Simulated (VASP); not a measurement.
Here is a VASP 6.6.1 calculation.

INCAR

```
PREC     = Accurate       # precision mode
ENCUT    = 600            # plane-wave cutoff, eV
EDIFF    = 1E-6           # SCF threshold, eV
ISMEAR   = 0              # smearing method
SIGMA    = 0.15           # smearing width, eV
LREAL    = F              # projectors in reciprocal space
LASPH    = T              # aspherical terms in the spheres
NELM     = 120            # most SCF steps
ALGO     = Normal         # electronic algorithm
ISIF     = 2              # what is computed and relaxed
LWAVE    = F              # write WAVECAR
LCHARG   = F              # write CHGCAR
GGA      = PE             # functional
NBANDS   = 36             # bands
GGA_COMPAT= F
```

KPOINTS

```
Automatic mesh
0
Gamma
  3 3 4
```

The input POSCAR:

```
ZrTa2N4
1.0
    3.0701603564     -4.2741698003      0.1434492725
    3.0701603564      4.2741698003      0.1434492725
   -0.1522977942      0.0000000000      3.1873095218
Zr Ta N
1 2 4
Direct
    0.0000000000      0.0000000000      0.0000000000
    0.0000000000      0.5000000000      0.5000000000
    0.5000000000      0.0000000000      0.5000000000
    0.2398522724      0.2398522724      0.5002979272
    0.2568384832      0.7431615168      0.0000000000
    0.7601477276      0.7601477276      0.4997020728
    0.7431615168      0.2568384832      0.0000000000
```

Potentials or basis: VASP PAW PBE potentials, release 64 (Zr_sv, Ta_pv, N).

Run with:

```console
$ cat potpaw_PBE.64/Zr_sv/POTCAR potpaw_PBE.64/Ta_pv/POTCAR potpaw_PBE.64/N/POTCAR > POTCAR
$ mpirun -np 1 vasp_std > vasp.out
```

(1) Estimate the largest force.

(2) What does it give for the pressure?

(3) Predict the band gap on the k mesh.

## Answers

(1) 0.015 eV/Å.

(2) 0.1 GPa.

(3) zero (bands 27 and 28 overlap by 2.46 eV).

Caveat: the k points lie up to 0.49 Å⁻¹ apart, too coarse for converged energies and pressures of a metal; spin-orbit coupling is left out, which moves the levels of the heavy elements.

Timing: the PBE single point behind this (7 atoms in its input) took 70 s on one MPI rank of Intel Xeon (Emerald Rapids). The host was shared with other jobs.
